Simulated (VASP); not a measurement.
A run of VASP 6.6.1 is set up as follows.

Contents of INCAR:

```
SYSTEM = Mo4WS8
PREC = Accurate
ENCUT = 400
EDIFF = 1E-6
ISMEAR = -1
SIGMA = 0.05
LREAL = .False.
LASPH = .True.
NELM = 120
ALGO = Normal
ISIF = 2
LWAVE = .False.
LCHARG = .False.
GGA = PS
NBANDS = 71
GGA_COMPAT = .False.
NELMDL = -8
```

File KPOINTS:

```
regular mesh
0
Gamma
  3 3 1
  0 0 0
```

File POSCAR:

```
Mo4WS8
1.0
    6.3600000000      0.0000000000      0.0000000000
   -3.1800000000      5.5079220000      0.0000000000
    0.0000000000      0.0000000000     16.1500000000
Mo S W
4 8 1
Direct
   -0.0071676693      0.0019813280      0.1599238390
   -0.0278264613      0.4912923603      0.1500791331
    0.4750149212     -0.0036560067      0.1637364706
    0.4751162303      0.4891752280      0.1637628483
    0.3190086246      0.1642663059      0.2602972755
    0.3261580415      0.1683135673      0.0664790712
    0.4997137086      0.7542236437      0.3355475542
    0.3193428672      0.6648115206      0.0674627864
    0.8404292568      0.1788934193      0.2549965944
    0.8037362828      0.1458675341      0.0624331889
    0.8396538467      0.6725369386      0.2548621672
    0.8040081776      0.6686160407      0.0624665635
    0.1306407725      0.5714425513      0.2957850155
```

Potentials or basis: VASP PAW PBE potentials, release 64 (Mo_sv, S, W_sv).

Run with:

```bash
$ cat potpaw_PBE.64/Mo_sv/POTCAR potpaw_PBE.64/S/POTCAR potpaw_PBE.64/W_sv/POTCAR > POTCAR
$ mpirun -np 1 vasp_std > vasp.out
```

Problem. Estimate the band gap on the k mesh.

Solution. 0.17 eV, indirect (the least direct gap lies 1.9 meV higher).

Problem. Estimate the largest force.

Solution. 0.840 eV/Å.

Forces on the atoms (eV/Å):
```
Mo  -0.039 -0.025 -0.070
Mo   0.014  0.018 -0.169
Mo  -0.126 -0.023 -0.015
Mo  -0.090 -0.105 -0.014
S   -0.102 -0.050  0.026
S   -0.047 -0.024 -0.035
S    0.199  0.118  0.807
S    0.014  0.009 -0.073
S   -0.060  0.048 -0.108
S   -0.064 -0.046 -0.039
S    0.043 -0.080 -0.107
S   -0.076 -0.032 -0.037
W    0.333  0.190 -0.167
```

Caveat: the PAW data sets were made with another functional, which shifts forces and pressure a little; spin-orbit coupling is left out, which moves the levels of the heavy elements.

Run time: the PBEsol single point behind this (13 atoms in its input) took 7.8 min on one MPI rank of Intel Xeon 6975P-C. The host was shared with other jobs.
